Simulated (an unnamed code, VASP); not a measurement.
# Sb: VASP beside the unnamed code

Contents of INCAR:

```
PREC     = Accurate       # precision mode
ENCUT    = 520            # plane-wave cutoff, eV
EDIFF    = 1E-7           # SCF threshold, eV
ISMEAR   = -1             # smearing method
SIGMA    = 0.1            # smearing width, eV
LREAL    = F              # projectors in reciprocal space
LASPH    = T              # aspherical terms in the spheres
NELM     = 80             # most SCF steps
ALGO     = Normal         # electronic algorithm
ISIF     = 2              # what is computed and relaxed
LWAVE    = F              # write WAVECAR
LCHARG   = F              # write CHGCAR
GGA      = CA             # functional
NBANDS   = 8              # bands
```

Contents of KPOINTS:

```
regular mesh
0
Gamma
  13 13 13
```

Contents of POSCAR:

```
Sb
1.0
   -1.8296855521      1.8296855521      1.8296855521
    1.8296855521     -1.8296855521      1.8296855521
    1.8296855521      1.8296855521     -1.8296855521
Sb
1
Direct
    0.0000000000      0.0000000000      0.0000000000
```

Input for the unnamed code:

```yaml
crystal:
  lattice:
    - [-1.8296855521, 1.8296855521, 1.8296855521]
    - [1.8296855521, -1.8296855521, 1.8296855521]
    - [1.8296855521, 1.8296855521, -1.8296855521]
  atoms:
    - { symbol: Sb, position: [0.0, 0.0, 0.0] }
hamiltonian:
  xc: lda
  pseudopotentials:
    kind: paw
    paw:
      Sb: "pseudopotentials/Sb.paw"
basis:
  ecutwfc: 420
  fft_grid_basis: typed
kpoints:
  mp_grid: { grid: [13, 13, 13], shift: [0, 0, 0] }
magnetization:
  spin_polarized: false
scf:
  occupations: { method: fermi_dirac, width: 0.1 }
  lower_state_search: "off"
output:
  stress: true
```

Alike in both runs: task single point; functional LDA; k mesh 13 × 13 × 13; occupations fermi-dirac, width 0.1 eV; no spin polarisation.

```csv
,VASP,unnamed code
version,VASP 6.6.1,unnamed code
potentials or method,"VASP PAW LDA potentials, release 64 (Sb), cutoff 520 eV","plane waves (420 eV) with PAW, scalar-relativistic"
valence electrons in the cell,5,15
```

|  | VASP | unnamed code | unnamed code less VASP |
| --- | --- | --- | --- |
| pressure (GPa) | 3.1 | 2.9 | -0.18 |

LDA's correlation is that of Perdew and Zunger in VASP and of Perdew and Wang (1992) in the unnamed code. VASP's potentials hold 5 valence electrons a cell and the unnamed code's 15, so a difference there can come from the potentials and not from the codes.

Spin-orbit coupling is off throughout.

Run times:

|  | VASP | unnamed code |
| --- | --- | --- |
| wall time | not given | 0.95 s |
| run on | 1 core | 2 threads |
| processor | Intel Xeon 6975P-C (Granite Rapids) | Arm Neoverse V1 |
| launch command | `mpirun -np 1 vasp_std > vasp.out` | `dft run input.yaml --threads 2 --pin off --max-ram 5120MiB --backend cpu --events-out ev --progress --plain --runs-dir out` |

Each run was timed once on a host shared with other jobs, which can slow it. A run may also have computed things that aren't shown. The unnamed code was a development build. These times show the scale of the cost.
